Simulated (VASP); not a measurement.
# ScAl: relaxation of the atoms with PBEsol

Crystal: ScAl.

```xyz
2
Lattice="3.3703 0.0000 0.0000 0.0000 3.3703 0.0000 0.0000 0.0000 3.3703" Properties=species:S:1:pos:R:3 pbc="T T T"
Sc    1.6852    1.6852    1.6852
Al    0.0300    0.0300    0.0000
```

```
Program                : VASP 6.6.1
Task                   : relaxation of the atoms
Functional             : PBEsol
Potentials or basis    : VASP PAW PBE potentials, release 64 (Sc_sv, Al)
Cutoff                 : 520 eV
k mesh                 : 4 × 4 × 4
Occupations            : methfessel-paxton, width 0.1 eV
Spin                   : no spin polarisation
Dipole correction      : no
Further INCAR settings : ALGO = Normal; EDIFF = 1e-06; IBRION = 2; EDIFFG = -0.01; NSW = 80
```

```yaml
Energy_gained_by_relaxing: 2.3 meV/atom
Ionic_steps: 3
Pressure_after_relaxing: -1.2 GPa
Band_gap_on_the_k_mesh: zero (bands 7 and 8 overlap by 1.08 eV)
```

The path:
```
step  energy change (eV)  largest force (eV/Å)  pressure (GPa)
   1              0.0000                0.2148           -1.16
   2             -0.0034                0.1098           -1.19
   3             -0.0046                0.0002           -1.21
```

Final structure:
```xyz
2
Lattice="3.3703 0.0000 0.0000 0.0000 3.3703 0.0000 0.0000 0.0000 3.3703" Properties=species:S:1:pos:R:3 pbc="T T T"
Sc    1.7002    1.7002    1.6852
Al    0.0150    0.0150    0.0000
```

Levels at points of the mesh, in eV from the Fermi level:
```csv
k point,band 3,band 4,band 5,band 6,band 7,band 8,band 9,band 10,band 11
"(0.00, 0.00, 0.00)",-27.73,-27.73,-8.17,-0.45,-0.45,2.90,2.90,2.90,4.04
"(0.50, 0.00, 0.00)",-27.72,-27.72,-5.36,-4.29,0.47,1.00,1.00,3.13,4.00
"(0.00, 0.00, 0.50)",-27.72,-27.72,-5.36,-4.29,0.47,1.00,1.00,3.13,4.00
"(0.50, 0.50, 0.00)",-27.89,-27.70,-4.41,-1.56,-1.56,-0.61,1.74,1.74,3.88
"(0.00, 0.50, 0.50)",-27.89,-27.70,-4.41,-1.56,-1.56,-0.61,1.74,1.74,3.88
"(0.50, 0.50, 0.50)",-27.86,-27.86,-2.28,-2.28,-2.28,-0.11,3.16,3.16,3.16
```

Run time: 29 s on 1 thread of AMD EPYC 7R43 64-Core Processor (Zen 3), with other jobs on the host, peak memory 0.11 GiB.

Caveat: the k points lie up to 0.47 Å⁻¹ apart, too coarse for converged energies and pressures of a metal; the PAW data sets were made with another functional, which shifts forces and pressure a little.
